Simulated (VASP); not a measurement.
A run of VASP 6.6.1 is set up as follows.

INCAR

```
PREC     = Accurate       # precision mode
ENCUT    = 520            # plane-wave cutoff, eV
EDIFF    = 1E-6           # SCF threshold, eV
ISMEAR   = -1             # smearing method
SIGMA    = 0.02           # smearing width, eV
LREAL    = False          # projectors in reciprocal space
LASPH    = True           # aspherical terms in the spheres
NELM     = 120            # most SCF steps
ALGO     = Normal         # electronic algorithm
ISIF     = 2              # what is computed and relaxed
LWAVE    = False          # write WAVECAR
LCHARG   = False          # write CHGCAR
GGA      = PE             # functional
IVDW     = 12             # dispersion correction
NBANDS   = 56             # bands
GGA_COMPAT= False
```

File KPOINTS:

```
Automatic mesh
0
Gamma
  1 1 1
```

Contents of POSCAR:

```
HF
1.0
    5.9855920000     -0.0093170000     -0.1811520000
   -0.0093170000      5.4033900000     -0.1378670000
   -0.1811520000     -0.1378670000      5.5934540000
F H
10 10
Direct
   -0.0065688472      0.4531602427      0.2586748516
    0.6147072702      0.7546545429      0.8730557915
    0.3353440997      0.5366696064      0.0305423595
    0.8287389421      0.0585227628      0.2690995715
   -0.0304235986      0.9328216036      0.7629264530
    0.3417696383      0.4359943600      0.5190748843
    0.2706966768     -0.0573074366      0.3185932056
    0.2513125433      0.1628543154      0.8343106077
    0.7316188113      0.6895912482      0.4512607215
    0.6463332540      0.1539679788      0.5804663210
   -0.1100536832      0.5283194953      0.3673224771
    0.6463310775      0.7438680568      0.7013088916
    0.4600924362      0.6233556871     -0.0330230939
    0.9116918603     -0.0302159081      0.1446135120
    0.0394664652      1.1004486539      0.7876108365
    0.4039405613      0.5609887701      0.4393915601
    0.2138804082      0.0554497830      0.2301063992
    0.2899845679      0.3324207355      0.9226072359
    0.7680273232      0.8550457905      0.4075678970
    0.5198381326      0.2637133109      0.6071252361
```

Potentials or basis: VASP PAW PBE potentials, release 64 (F, H).

The run is started by

```console
$ cat potpaw_PBE.64/F/POTCAR potpaw_PBE.64/H/POTCAR > POTCAR
$ mpirun -np 1 vasp_gam > vasp.out
```

Q: Estimate the largest force.

A: 6.053 eV/Å.

Q: Predict the pressure.

A: 9.5 GPa.

Stress tensor (GPa, compression positive):
```
11.17  3.44 -0.26
 3.44 10.79 -3.35
-0.26 -3.35  6.61
```

Caveat: the k points lie up to 1.16 Å⁻¹ apart, too coarse for converged energies, forces and pressures; the atoms stand as in a frame of molecular dynamics.

Run time: the PBE+D3(BJ) single point behind this (20 atoms in its input) took 28 s of wall time on one MPI rank of Intel Xeon 8259CL. The host was shared, so the time is rough.
